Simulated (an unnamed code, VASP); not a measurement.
# One calculation of BN, two programs

```
B N
1.0
     0.00000    1.87701    1.73262
     1.87701    0.00000    1.73262
     1.87701    1.87701    0.00000
B N
1 1
Cartesian
  0.0000 0.0000 0.0000
  2.8155 2.8155 2.5989
```

Change from the starting cell: strain +0.040 along x and y, -0.040 along z, atoms carried along.

Alike in both runs: task single point; functional r2SCAN; k mesh 12 × 12 × 12; occupations gaussian, width 0.05 eV; no spin polarisation.

|  | VASP | unnamed code |
| --- | --- | --- |
| version | VASP 6.6.1 | unnamed code |
| potentials or method | VASP PAW PBE potentials, release 64 (B_h, N_h) | scalar-relativistic, plane waves, PAW |
| plane-wave cutoff (eV) | 1460 | 500 |
| valence electrons in the cell | 8 | 8 |

```csv
,VASP,unnamed code,unnamed code less VASP
gap on the k mesh at the Fermi level (eV),3.65,3.66,+0.007
least direct gap on the mesh (eV),8.61,8.62,+0.017
pressure (GPa),-14.2,-13.8,+0.39
"traceless stress, the component that is largest in VASP (GPa)",29.74,29.67,-0.070
```

VASP's potentials were made for PBE, not for r2SCAN.

Cost of the runs:

|  | VASP | unnamed code |
| --- | --- | --- |
| wall time | not given | 2.5 s |
| run on | 1 core | 2 threads |
| processor | AMD EPYC 7R43 (Zen 3) | virtual AMD Turin (Zen 5) |
| launch command | `mpirun -np 1 vasp_std > vasp.out` | `dft run input.yaml --threads 2 --pin off --max-ram 5120MiB --backend cpu --events-out ev --progress --plain --runs-dir out` |

Each time is that of a single run on a shared host, so it is rough. A time includes anything else that the run computed. The unnamed code was a development build.
